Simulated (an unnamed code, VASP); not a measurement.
Ag in VASP and in the unnamed code

```xyz
1
Lattice="2.6471 0.0000 0.0000 0.0000 2.6471 0.0000 0.0000 0.0000 2.6471" Properties=species:S:1:pos:R:3 pbc="T T T"
Ag    0.0000    0.0000    0.0000
```

Alike in both runs: task single point; functional LDA; k mesh 13 × 13 × 13; occupations fermi-dirac, width 0.1 eV; no spin polarisation.

```csv
,VASP,unnamed code
version,VASP 6.6.1,unnamed code
potentials or method,"VASP PAW LDA potentials, release 64 (Ag), cutoff 520 eV","plane waves (420 eV) with PAW, scalar-relativistic"
valence electrons in the cell,11,19
```

```csv
,VASP,unnamed code,unnamed code less VASP
pressure (GPa),0.1,0.0,-0.07
```

LDA's correlation is that of Perdew and Zunger in VASP and of Perdew and Wang (1992) in the unnamed code. VASP's potentials hold 11 valence electrons a cell and the unnamed code's 19, so a difference there can come from the potentials and not from the codes.
